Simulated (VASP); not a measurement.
Write the native input for VASP 6.6.1 that does the following.

| Quantity | Value |
| --- | --- |
| Task | single point |
| Functional | PBEsol |
| Potentials or basis | VASP PAW PBE potentials, release 64 (Ra_sv, B) |
| Cutoff | 520 eV |
| k mesh | 8 × 8 × 8 |
| Occupations | gaussian, width 0.05 eV |
| Spin | no spin polarisation |
| Dipole correction | no |
| Further INCAR settings | ALGO = Normal; EDIFF = 1e-07; NBANDS = 14 |

The structure of RaB lies in POSCAR:

```
RaB
1.0
    0.0000000000      3.0735082716      3.0735082716
    3.0735082716      0.0000000000      3.0735082716
    3.0735082716      3.0735082716      0.0000000000
Ra B
1 1
Direct
    0.5000000000      0.5000000000      0.5000000000
    0.0000000000      0.0000000000      0.0000000000
```

The input as run:

INCAR

```
ALGO = Normal ; EDIFF = 1E-7
ENCUT = 520 ; GGA = PS
ISIF = 2 ; ISMEAR = 0
LASPH = True ; LCHARG = False
LREAL = False ; LWAVE = False
NBANDS = 14 ; NELM = 80
PREC = Accurate ; SIGMA = 0.05
```

KPOINTS

```
k-points
0
Gamma
  8 8 8
```

Potentials or basis: VASP PAW PBE potentials, release 64 (Ra_sv, B).

Run with:

```bash
$ cat potpaw_PBE.64/Ra_sv/POTCAR potpaw_PBE.64/B/POTCAR > POTCAR
$ mpirun -np 1 vasp_std > vasp.out
```

Results of the run:

- Pressure: 0.0 GPa
- Band gap on the k mesh: zero (an odd number of electrons rules out a gap without spin polarisation)

Caveat: the PAW data sets were made with another functional, which shifts forces and pressure a little; spin-orbit coupling is left out, which moves the levels of the heavy elements; an odd number of electrons without spin polarisation forces a metal; a magnetic or distorted state may lie lower.

Wall time 10 s on 1 thread of Intel(R) Xeon(R) 6975P-C (Granite Rapids) (shared host), peak memory 0.19 GiB.
